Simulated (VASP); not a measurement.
SnGeH6:

```
Sn Ge H
1.0
     3.69540    0.00000    0.00000
     0.00000    3.69540    0.00000
     0.00000    0.00000    7.28731
Sn Ge H
1 1 6
Direct
  0.00000 0.00000 0.50000
  0.00000 0.00000 0.00000
  0.50000 0.50000 0.00000
  0.50000 0.50000 0.50000
  0.50000 0.00000 0.24692
  0.50000 0.00000 0.75308
  0.00000 0.50000 0.24692
  0.00000 0.50000 0.75308
```

```yaml
Program: VASP 6.6.1
Task: relaxation of cell and atoms
Functional: PBEsol
Potentials_or_basis: VASP PAW PBE potentials, release 64 (Sn_d, Ge_d, H)
Cutoff: 600 eV
k_mesh: 6 × 6 × 4
Occupations: fermi-dirac, width 0.03 eV
Spin: no spin polarisation
```

At the start: pressure -14.1 GPa; volume 12.44 Å³/atom.

Question: How do energy, volume and symmetry change on relaxing?

Answer: Over 18 steps the energy falls by 315.2 meV/atom and the volume is 8.05 Å³/atom (-35.3 %); space group P4/mmm (No. 123, to 0.1 Å) before and after.

Step by step:
| step | energy change (eV) | largest force (eV/Å) | pressure (GPa) | volume (Å³) |
| --- | --- | --- | --- | --- |
| 1 | 0.0000 | 0.1318 | -14.08 | 99.52 |
| 2 | -1.2544 | 0.1586 | -12.24 | 84.59 |
| 3 | -2.2066 | 0.1769 | -6.10 | 69.52 |
| 4 | 0.1412 | 0.4189 | 57.49 | 44.95 |
| 5 | -2.3159 | 0.2070 | -2.38 | 65.54 |
| 6 | -2.3315 | 0.2267 | 0.16 | 63.33 |
| 7 | -2.3308 | 0.2210 | -0.40 | 63.95 |
| 8 | -2.3439 | 0.2133 | -0.46 | 63.92 |
| 9 | -2.3806 | 0.2088 | -0.45 | 63.82 |
| 10 | -2.4513 | 0.1888 | 0.29 | 63.61 |
| 11 | -2.4874 | 0.0541 | 1.82 | 63.14 |
| 12 | -2.5000 | 0.1030 | 0.98 | 63.36 |
| 13 | -2.5029 | 0.0657 | 1.15 | 63.29 |
| 14 | -2.5192 | 0.0160 | -0.01 | 64.34 |
| 15 | -2.5204 | 0.0012 | -0.47 | 64.71 |
| 16 | -2.5204 | 0.0005 | -0.28 | 64.68 |
| 17 | -2.5213 | 0.0001 | 0.16 | 64.34 |
| 18 | -2.5213 | 0.0001 | 0.02 | 64.36 |

Final structure:
```cif
data_structure
_symmetry_space_group_name_H-M 'P 1'
_symmetry_Int_Tables_number 1
_cell_length_a 3.2601
_cell_length_b 3.2601
_cell_length_c 6.0558
_cell_angle_alpha 90.000
_cell_angle_beta 90.000
_cell_angle_gamma 90.000
_cell_volume 64.36
loop_
_atom_site_label
_atom_site_type_symbol
_atom_site_fract_x
_atom_site_fract_y
_atom_site_fract_z
_atom_site_occupancy
Sn1 Sn 0.00000 0.00000 0.50000 1
Ge1 Ge 0.00000 0.00000 0.00000 1
H1 H 0.50000 0.50000 0.00000 1
H2 H 0.50000 0.50000 0.50000 1
H3 H 0.50000 0.00000 0.19623 1
H4 H 0.50000 0.00000 0.80377 1
H5 H 0.00000 0.50000 0.19623 1
H6 H 0.00000 0.50000 0.80377 1
```

Caveat: the volume moved by over 15 % at a fixed basis, so the end points are rough; the PAW data sets were made with another functional, which shifts forces and pressure a little.

Run time: the PBEsol cell relaxation behind this (8 atoms in its input) took 12 min on one MPI rank of Intel Xeon Platinum 8488C (Sapphire Rapids). Launch command: `mpirun -np 1 vasp_std > vasp.out`. The host was shared with other jobs, which can slow a run.
